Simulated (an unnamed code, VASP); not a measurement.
## Two plane-wave programs on SiSe3

INCAR

```
PREC = Accurate
ENCUT = 600
EDIFF = 1E-6
ISMEAR = 0
SIGMA = 0.1
LREAL = False
LASPH = True
NELM = 80
ALGO = Normal
ISIF = 3
LWAVE = False
LCHARG = False
GGA = PE
IBRION = 2
NSW = 90
EDIFFG = -0.04
```

The input KPOINTS:

```
regular mesh
0
Gamma
  3 3 4
```

File POSCAR:

```
SiSe3
1.0
    9.5176156400      0.0000000000      0.0000000000
   -4.7588078200      8.2424969200      0.0000000000
    0.0000000000      0.0000000000      4.8846043600
Si Se
3 9
Direct
    0.5000000000      0.0000000000      0.0000000000
    0.5000000000      0.5000000000      0.0000000000
    0.0000000000      0.5000000000      0.0000000000
    0.5000000000      0.0000000000      0.5000000000
    0.5000000000      0.7500000000      0.0000000000
    0.5000000000      0.2500000000      0.0000000000
    0.2500000000      0.7500000000      0.0000000000
    0.7500000000      0.2500000000      0.0000000000
    0.5000000000      0.5000000000      0.5000000000
    0.2500000000      0.5000000000      0.0000000000
    0.7500000000      0.5000000000      0.0000000000
    0.0000000000      0.5000000000      0.5000000000
```

Input for the unnamed code:

```yaml
crystal:
  lattice:
    - [9.51761564, 0.0, 0.0]
    - [-4.75880782, 8.24249692, 0.0]
    - [0.0, 0.0, 4.88460436]
  atoms:
    - { symbol: Si, position: [0.5, 0.0, 0.0] }
    - { symbol: Si, position: [0.5, 0.5, 0.0] }
    - { symbol: Si, position: [0.0, 0.5, 0.0] }
    - { symbol: Se, position: [0.5, 0.0, 0.5] }
    - { symbol: Se, position: [0.5, 0.75, 0.0] }
    - { symbol: Se, position: [0.5, 0.25, 0.0] }
    - { symbol: Se, position: [0.25, 0.75, 0.0] }
    - { symbol: Se, position: [0.75, 0.25, 0.0] }
    - { symbol: Se, position: [0.5, 0.5, 0.5] }
    - { symbol: Se, position: [0.25, 0.5, 0.0] }
    - { symbol: Se, position: [0.75, 0.5, 0.0] }
    - { symbol: Se, position: [0.0, 0.5, 0.5] }
basis:
  ecutwfc: 420
kpoints:
  mp_grid: { grid: [3, 3, 4] }
hamiltonian:
  xc: pbe
scf:
  occupations: { method: gaussian, width: 0.1 }
  lower_state_search: "off"
output:
  forces: true
  stress: true
  eigenvalues: true
relax:
  adjacent_minimum: "off"
  f_tol: 0.04
  max_steps: 70
  cell: { stress_tol: 0.4 }
```

Alike in both runs: task relaxation of cell and atoms; functional PBE; k mesh 3 × 3 × 4; occupations gaussian, width 0.1 eV; no spin polarisation.

|  | VASP | unnamed code |
| --- | --- | --- |
| version | VASP 6.6.1 | unnamed code |
| potentials or method | VASP PAW PBE potentials, release 64 (Si, Se) | scalar-relativistic, plane waves, PAW |
| plane-wave cutoff (eV) | 600 | 420 |
| valence electrons in the cell | 66 | 156 |

```csv
,VASP,unnamed code,unnamed code less VASP
"gap on the k mesh at the Fermi level, each at its own relaxed structure (eV)",none,none,-
relaxed volume (Å³/atom),38.96,38.86,-0.103
relaxed length of the cell vector where the two differ most in proportion (Å),10.547,10.535,-0.0123
```

A gap of «none» marks a metal or a gap that the smearing closes. VASP's potentials hold 66 valence electrons a cell and the unnamed code's 156, so a difference there can come from the potentials and not from the codes.

Noted on VASP's run: the volume moved by over 15 %.

How long it took:

|  | unnamed code | VASP |
| --- | --- | --- |
| wall time | 225 s | not given |
| run on | 1 thread | 1 core |
| processor | Arm Neoverse V1 | Intel Xeon Platinum 8488C (Sapphire Rapids) |
| launch command | `dft run input.yaml --threads 1 --pin off --max-ram 2560MiB --backend cpu --events-out ev --progress --plain --runs-dir out` | `mpirun -np 1 vasp_std > vasp.out` |

Each time is that of a single run on a shared host, so it is rough. The unnamed code's time covers its whole relaxation, of 7 steps. The unnamed code was a development build.
